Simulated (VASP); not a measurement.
# Sc (P6_3/mmc) in VASP: single point with PBE

Aim: the single point of Sc with PBE.

Everything below comes from runs of VASP 6.6.1. Logs are shortened: lines on timing, memory, paths and dates and some standing lists are left out, and cuts for length are marked.

## (1) The cell of the first run

It takes space group P6_3/mmc (No. 194, hexagonal). The conventional cell has a = 3.309 Å, b = 3.309 Å, c = 5.273 Å, α = 90.00°, β = 90.00°, γ = 120.00°. Within 4.3 Å of Sc (site symmetry -6m2) lie 12 Sc at 3.26 to 3.31 Å.

## (2) Single point, PBE

Input file INCAR:

```
ALGO = Normal ; EDIFF = 1E-6
ENCUT = 500 ; GGA = PE
GGA_COMPAT = False ; ISIF = 2
ISMEAR = -1 ; LASPH = True
LCHARG = False ; LREAL = False
LWAVE = False ; NBANDS = 18
NELM = 120 ; PREC = Accurate
SIGMA = 0.05
```

Input file KPOINTS:

```
k-points
0
Gamma
  10 10 6
```

Input file POSCAR:

```
Sc
1.0
    3.3090000000      0.0000000000      0.0000000000
   -1.6545000000      2.8656780611      0.0000000000
    0.0000000000      0.0000000000      5.2733000000
Sc
2
Direct
    0.3333333333      0.6666666667      0.2500000000
    0.6666666667      0.3333333333      0.7500000000
```

Potentials or basis: VASP PAW PBE potentials, release 64 (Sc_sv).

Launch:

```sh
cat potpaw_PBE.64/Sc_sv/POTCAR > POTCAR
mpirun -np 1 vasp_std > vasp.out
```

OUTCAR:

```text
EDIFF = 1E-6
   ENCUT = 500
   GGA = PE
   ISIF = 2
   ISMEAR = -1
   LASPH = True
   LREAL = False
   NELM = 120
   PREC = Accurate

 ion  position               nearest neighbor table
   1  0.333  0.667  0.250-   2 3.26   2 3.26   2 3.26   2 3.26   2 3.26   2 3.26
   2  0.667  0.333  0.750-   1 3.26   1 3.26   1 3.26   1 3.26   1 3.26   1 3.26

  LATTYP: Found a hexagonal cell.
 ALAT       =     3.3090000000
 C/A-ratio  =     1.5936234512

  Lattice vectors:

 A1 = (   3.3090000000,   0.0000000000,   0.0000000000)
 A2 = (  -1.6545000000,   2.8656780611,   0.0000000000)
 A3 = (   0.0000000000,   0.0000000000,   5.2733000000)

Analysis of symmetry for initial positions (statically):
=====================================================================
 Subroutine PRICEL returns:
 Original cell was already a primitive cell.

 Routine SETGRP: Setting up the symmetry group for a
 hexagonal supercell.

 Subroutine GETGRP returns: Found 24 space group operations
 (whereof 12 operations were pure point group operations)
 out of a pool of 24 trial point group operations.

The static configuration has the point symmetry D_3d.
 The point group associated with its full space group is D_6h.

Analysis of symmetry for dynamics (positions and initial velocities):
=====================================================================
 Subroutine PRICEL returns:
 Original cell was already a primitive cell.

 Routine SETGRP: Setting up the symmetry group for a
 hexagonal supercell.

 Subroutine GETGRP returns: Found 24 space group operations
 (whereof 12 operations were pure point group operations)
 out of a pool of 24 trial point group operations.

The dynamic configuration has the point symmetry D_3d.
 The point group associated with its full space group is D_6h.

 Subroutine INISYM returns: Found 24 space group operations
 (whereof 12 operations are pure point group operations),
 and found     1 'primitive' translations

----------------------------------------------------------------------------------------

                                     Primitive cell

  volume of cell :      50.0042

  direct lattice vectors                    reciprocal lattice vectors
     3.309000000  0.000000000  0.000000000     0.302206105  0.174478776  0.000000000
    -1.654500000  2.865678061  0.000000000     0.000000000  0.348957552  0.000000000
     0.000000000  0.000000000  5.273300000     0.000000000  0.000000000  0.189634574

  length of vectors
     3.309000000  3.309000000  5.273300000     0.348957552  0.348957552  0.189634574

  position of ions in fractional coordinates (direct lattice)
     0.333333333  0.666666667  0.250000000
     0.666666667  0.333333333  0.750000000

  ion indices of the primitive-cell ions
   primitive index   ion index
                 1           1
                 2           2

----------------------------------------------------------------------------------------

 KPOINTS: k-points

Automatic generation of k-mesh.
 Grid dimensions read from file:
 generate k-points for:   10   10    6

 Generating k-lattice:

  Cartesian coordinates                     Fractional coordinates (reciprocal lattice)
     0.030220610  0.017447878  0.000000000     0.100000000 -0.000000000  0.000000000
     0.000000000  0.034895755  0.000000000     0.000000000  0.100000000  0.000000000
     0.000000000  0.000000000  0.031605762     0.000000000  0.000000000  0.166666667

  Length of vectors
     0.034895755  0.034895755  0.031605762

  Shift w.r.t. Gamma in fractional coordinates (k-lattice)
     0.000000000  0.000000000  0.000000000

 Subroutine IBZKPT returns following result:
 ===========================================

 Found     56 irreducible k-points:

 Following reciprocal coordinates:
            Coordinates               Weight
  0.000000  0.000000  0.000000      1.000000
  0.100000 -0.000000  0.000000      6.000000
  0.200000 -0.000000  0.000000      6.000000
  0.300000  0.000000  0.000000      6.000000
  0.400000  0.000000  0.000000      6.000000
  0.500000  0.000000  0.000000      3.000000
[... 16 lines left out ...]
  0.300000  0.100000  0.166667     24.000000
  0.400000  0.100000  0.166667     24.000000
 [... further k-points ...]
   k-points           NKPTS =     56   k-points in BZ     NKDIM =     56   number of bands    NBANDS=     18
   number of dos      NEDOS =    301   number of ions     NIONS =      2
   total plane-waves  NPLWV =  23040
   dimension x,y,z NGX =    24 NGY =   24 NGZ =   40
   dimension x,y,z NGXF=    48 NGYF=   48 NGZF=   80
   ions per type =               2
   NGX,Y,Z   is equivalent  to a cutoff of  12.06, 12.06, 12.61 a.u.
   NGXF,Y,Z  is equivalent  to a cutoff of  24.12, 24.12, 25.22 a.u.
 SYSTEM =  unknown system
   PREC   = accura    normal or accurate (medium, high low for compatibility)
   ISTART =      0    job   : 0-new  1-cont  2-samecut
   ICHARG =      2    charge: 1-file 2-atom 10-const
   ISPIN  =      1    spin polarized calculation?
   LNONCOLLINEAR =      F non collinear calculations
   LSORBIT =      F    spin-orbit coupling
   LASPH  =      T    aspherical Exc in radial PAW
   ENCUT  =  500.0 eV  36.75 Ry    6.06 a.u.   6.03  6.03  9.61*2*pi/ulx,y,z
   NELM   =    120;   NELMIN=  2; NELMDL= -5     # of ELM steps
   EDIFF  = 0.1E-05   stopping-criterion for ELM
   LREAL  =      F    real-space projection
   EDIFFG = 0.1E-04   stopping-criterion for IOM
   NSW    =      0    number of steps for IOM
   IBRION =     -1    ionic relax: 0-MD 1-quasi-New 2-CG
   NFREE  =      0    steps in history (QN), initial steepest desc. (CG)
   ISIF   =      2    stress and relaxation
   ISYM   =      2    0-nonsym 1-usesym 2-fastsym
   POTIM  = 0.5000    time-step for ionic-motion
   TEBEG  =    0.0;   TEEND  =   0.0 temperature during run
   PSTRESS=    0.0 pullay stress
   NELECT =      22.0000    total number of electrons
   NUPDOWN=      -1.0000    fix difference up-down
   EMIN   =  10.00;   EMAX   =-10.00  energy-range for DOS
   EFERMI =   0.00;   METHOD = LEGACY
   ISMEAR =    -1;   SIGMA  =   0.05  broadening in eV -4-tet -1-fermi 0-gaus
   EFERMI_NEDOS =   21; number of points for ismear=-14 and -15
   IALGO  =     38    algorithm
   IMIX   =      4    mixing-type and parameters
     AMIX     =   0.40;   BMIX     =  1.00
     AMIX_MAG =   1.60;   BMIX_MAG =  1.00
  volume/ion in A,a.u.               =      25.00       168.72
  Fermi-wavevector in a.u.,A,eV,Ry     =   1.245127  2.352948 21.093660  1.550340
  Thomas-Fermi vector in A             =   2.379363
   LORBIT       =      0    0 simple, 1 ext, 2 COOP (PROOUT), +10 PAW based schemes
   GGA     = PE    functional components
   LHFCALC =     F    Hartree Fock is set to
   AEXX    =    0.0000 exact exchange contribution
   IVDW    =     0    specifies the selected vdW correction
   LEPSILON=     F    determine dielectric tensor
   LRPA    =     F    only Hartree local field effects (RPA)
 non-spin polarized calculation
  energy-cutoff  :      500.00
  volume of cell :       50.00
 maximum number of plane-waves:      1292
   NGX = 13   NGY = 13   NGZ = 19

 number of electron      22.0000007 magnetization

 Free energy of the ion-electron system (eV)
  ---------------------------------------------------
  ext. energy  EPLUGINS =         0.00000000
  ---------------------------------------------------
  free energy    TOTEN  =       -12.50835287 eV

  energy without entropy =      -12.47112271  energy(sigma->0) =      -12.48973779

 E-fermi :   3.5986     XC(G=0):  -9.8208

 val. band max:        3.5966879658   @ k =   0.4000   0.1000   0.3333
 cond. band min:       3.6057851797   @ k =   0.2000   0.2000   0.1667
 fundamental gap:      0.0090972139
 Fermi energy:         3.5985764631

 k-point     1 :       0.0000    0.0000    0.0000
  band No.  band energies     occupation
      1     -45.8573      2.00000
      2     -45.7963      2.00000
      3     -24.6637      2.00000
      4     -24.3400      2.00000
      5     -24.3400      2.00000
      6     -24.2836      2.00000
[... 10 lines left out ...]
     17       5.9617      0.00000
     18       5.9617      0.00000

 k-point     2 :       0.1000   -0.0000    0.0000
  band No.  band energies     occupation
      1     -45.8529      2.00000
      2     -45.7945      2.00000
      3     -24.6515      2.00000
      4     -24.3650      2.00000
      5     -24.3483      2.00000
      6     -24.3097      2.00000
[... 10 lines left out ...]
     17       5.7924      0.00000
     18       5.8352      0.00000

 k-point     3 :       0.2000   -0.0000    0.0000
  band No.  band energies     occupation
      1     -45.8408      2.00000
      2     -45.7900      2.00000
      3     -24.6174      2.00000
      4     -24.4312      2.00000
      5     -24.3765      2.00000
      6     -24.3692      2.00000
[... 10 lines left out ...]
     17       5.9258      0.00000
     18       6.1347      0.00000

 k-point     4 :       0.3000    0.0000    0.0000
  band No.  band energies     occupation
      1     -45.8248      2.00000
      2     -45.7855      2.00000
      3     -24.5689      2.00000
      4     -24.5140      2.00000
      5     -24.4559      2.00000
      6     -24.3940      2.00000
[... 10 lines left out ...]
     17       6.4469      0.00000
     18       6.6819      0.00000

 k-point     5 :       0.4000    0.0000    0.0000
  band No.  band energies     occupation
      1     -45.8102      2.00000
      2     -45.7835      2.00000
      3     -24.5815      2.00000
      4     -24.5188      2.00000
      5     -24.5181      2.00000
      6     -24.4135      2.00000
[... 10 lines left out ...]
     17       7.1715      0.00000
     18       7.2261      0.00000

 k-point     6 :       0.5000    0.0000    0.0000
  band No.  band energies     occupation
      1     -45.8036      2.00000
      2     -45.7837      2.00000
      3     -24.6073      2.00000
      4     -24.5414      2.00000
      5     -24.4931      2.00000
      6     -24.4208      2.00000
[... 10 lines left out ...]
     17       7.5142      0.00000
     18       7.5282      0.00000

 k-point     7 :       0.1000    0.1000    0.0000
  band No.  band energies     occupation
      1     -45.8446      2.00000
      2     -45.7913      2.00000
      3     -24.6283      2.00000
      4     -24.4045      2.00000
      5     -24.3798      2.00000
      6     -24.3410      2.00000
[... 10 lines left out ...]
     17       5.7377      0.00000
     18       6.0576      0.00000

 k-point     8 :       0.2000    0.1000    0.0000
  band No.  band energies     occupation
      1     -45.8305      2.00000
      2     -45.7869      2.00000
      3     -24.5868      2.00000
      4     -24.4727      2.00000
      5     -24.4402      2.00000
      6     -24.3772      2.00000
[... 10 lines left out ...]
     17       6.2498      0.00000
     18       6.5965      0.00000
[... 229 lines left out ...]
     17       7.1100      0.00000
     18       7.1521      0.00000

 k-point    20 :       0.5000    0.0000    0.1667
  band No.  band energies     occupation
      1     -45.8023      2.00000
      2     -45.7850      2.00000
      3     -24.6244      2.00000
      4     -24.5622      2.00000
      5     -24.4628      2.00000
      6     -24.4145      2.00000
[... 10 lines left out ...]
     17       7.3940      0.00000
     18       7.5082      0.00000

 k-point    21 :       0.1000    0.1000    0.1667
  band No.  band energies     occupation
      1     -45.8410      2.00000
      2     -45.7949      2.00000
      3     -24.6100      2.00000
      4     -24.3970      2.00000
      5     -24.3840      2.00000
      6     -24.3506      2.00000
[... 10 lines left out ...]
     17       6.0322      0.00000
     18       6.1731      0.00000

 k-point    22 :       0.2000    0.1000    0.1667
  band No.  band energies     occupation
      1     -45.8276      2.00000
      2     -45.7898      2.00000
      3     -24.5830      2.00000
      4     -24.4624      2.00000
      5     -24.4435      2.00000
      6     -24.3804      2.00000
[... 10 lines left out ...]
     17       6.3725      0.00000
     18       6.5778      0.00000

 k-point    23 :       0.3000    0.1000    0.1667
  band No.  band energies     occupation
      1     -45.8130      2.00000
      2     -45.7859      2.00000
      3     -24.5810      2.00000
      4     -24.5213      2.00000
      5     -24.4765      2.00000
      6     -24.4092      2.00000
[... 10 lines left out ...]
     17       6.9799      0.00000
     18       7.0369      0.00000

 k-point    24 :       0.4000    0.1000    0.1667
  band No.  band energies     occupation
      1     -45.8024      2.00000
      2     -45.7850      2.00000
      3     -24.6104      2.00000
      4     -24.5513      2.00000
      5     -24.4676      2.00000
      6     -24.4213      2.00000
[... 10 lines left out ...]
     17       7.2181      0.00000
     18       7.3807      0.00000

 [... further k-points ...]

------------------------ aborting loop because EDIFF is reached ----------------------------------------

  FORCE on cell =-STRESS in cart. coord.  units (eV):
  Direction    XX          YY          ZZ          XY          YZ          ZX
  --------------------------------------------------------------------------------------
  -------------------------------------------------------------------------------------
  Total       -0.0423477     -0.0423477     -0.5560882      0.0000000      0.0000000      0.0000000
  in kB       -1.3568555     -1.3568555    -17.8175363      0.0000000      0.0000000      0.0000000
  external PRESSURE =      -6.8437491 kB  Pullay stress =       0.0000000 kB

 VOLUME and BASIS-vectors are now :
 -----------------------------------------------------------------------------
  energy-cutoff  :      500.00
  volume of cell :       50.00
      direct lattice vectors                 reciprocal lattice vectors
     3.309000000  0.000000000  0.000000000     0.302206105  0.174478776  0.000000000
    -1.654500000  2.865678061  0.000000000     0.000000000  0.348957552  0.000000000
     0.000000000  0.000000000  5.273300000     0.000000000  0.000000000  0.189634574

 POSITION                                       TOTAL-FORCE (eV/Angst)
 -----------------------------------------------------------------------------------
     -0.00000      1.91045      1.31832        -0.000000     -0.000000      0.000000
      1.65450      0.95523      3.95498         0.000000      0.000000      0.000000
 -----------------------------------------------------------------------------------
    total drift:                               -0.000000      0.000000     -0.000000

  FREE ENERGIE OF THE ION-ELECTRON SYSTEM (eV)
  ---------------------------------------------------
  free  energy   TOTEN  =       -12.5083528671 eV

  energy  without entropy=      -12.4711227050  energy(sigma->0) =      -12.48973779
```

Wall time 26 s (1 thread of Intel Xeon 8481C, shared host); peak memory 0.18 GiB.

What came out:

```yaml
Free_energy: -12.5084 eV
Pressure: -0.7 GPa
Band_gap_on_the_k_mesh: zero (bands 11 and 12 overlap by 1.35 eV)
```

Stress tensor (GPa, compression positive):
```
-0.14  0.00  0.00
 0.00 -0.14  0.00
 0.00  0.00 -1.78
```

Levels at points of the mesh, in eV from the Fermi level:
```
           k point  band 7  band 8  band 9  band 10  band 11  band 12  band 13  band 14  band 15  band 16
(0.00, 0.00, 0.00)  -27.88  -27.87   -5.10    -1.66     0.42     1.59     1.59     1.71     2.00     2.00
(0.50, 0.00, 0.00)  -27.96  -27.92   -1.58    -1.03    -0.68    -0.29     1.21     1.41     1.76     3.73
(0.00, 0.00, 0.50)  -27.91  -27.91   -3.62    -3.62     0.89     0.89     1.54     1.54     1.54     1.54
(0.50, 0.00, 0.50)  -27.97  -27.97   -1.45    -1.45     0.04     0.04     1.24     1.24     2.38     2.38
```
